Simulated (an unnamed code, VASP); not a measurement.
In2O3: VASP beside the unnamed code

```
In O
1.0
     2.75810    1.59239    4.86369
    -2.75810    1.59239    4.86369
     0.00000   -3.18478    4.86369
In O
4 6
Direct
  0.64288 0.64288 0.64288
  0.85712 0.85712 0.85712
  0.35712 0.35712 0.35712
  0.14288 0.14288 0.14288
  0.04650 0.75000 0.45350
  0.75000 0.45350 0.04650
  0.45350 0.04650 0.75000
  0.95350 0.25000 0.54650
  0.54650 0.95350 0.25000
  0.25000 0.54650 0.95350
```

Alike in both runs: task relaxation of cell and atoms; functional PBEsol; k mesh 6 × 6 × 6; occupations gaussian, width 0.02 eV; no spin polarisation.

|  | VASP | unnamed code |
| --- | --- | --- |
| version | VASP 6.6.1 | unnamed code |
| potentials or method | VASP PAW PBE potentials, release 64 (In_d, O) | scalar-relativistic, plane waves, PAW |
| plane-wave cutoff (eV) | 600 | 420 |
| valence electrons in the cell | 88 | 88 |

The unnamed code gave:

| Quantity | Value |
| --- | --- |
| gap on the k mesh at the Fermi level, each at its own relaxed structure (eV) | 1.12 |
| relaxed volume (Å³/atom) | 12.75 |
| relaxed length of the cell vector where the two differ most in proportion (Å) | 5.797 |

Task: What did VASP give for the same quantities?

Result: gap on the k mesh at the Fermi level, each at its own relaxed structure (eV): 1.09; relaxed volume (Å³/atom): 12.78; relaxed length of the cell vector where the two differ most in proportion (Å): 5.801.

VASP's potentials were made for PBE, not for PBEsol.

Time and hardware:

- unnamed code: 13 s of wall time on 8 threads of an Arm Neoverse V1, started by `dft run input.yaml --threads 8 --pin off --max-ram 16384MiB --backend cpu --events-out ev --progress --plain --runs-dir out`.

Each run was timed once on a host shared with other jobs, which can slow it. The unnamed code's time covers its whole relaxation, of 6 steps. The unnamed code was a development build. These times show the scale of the cost.
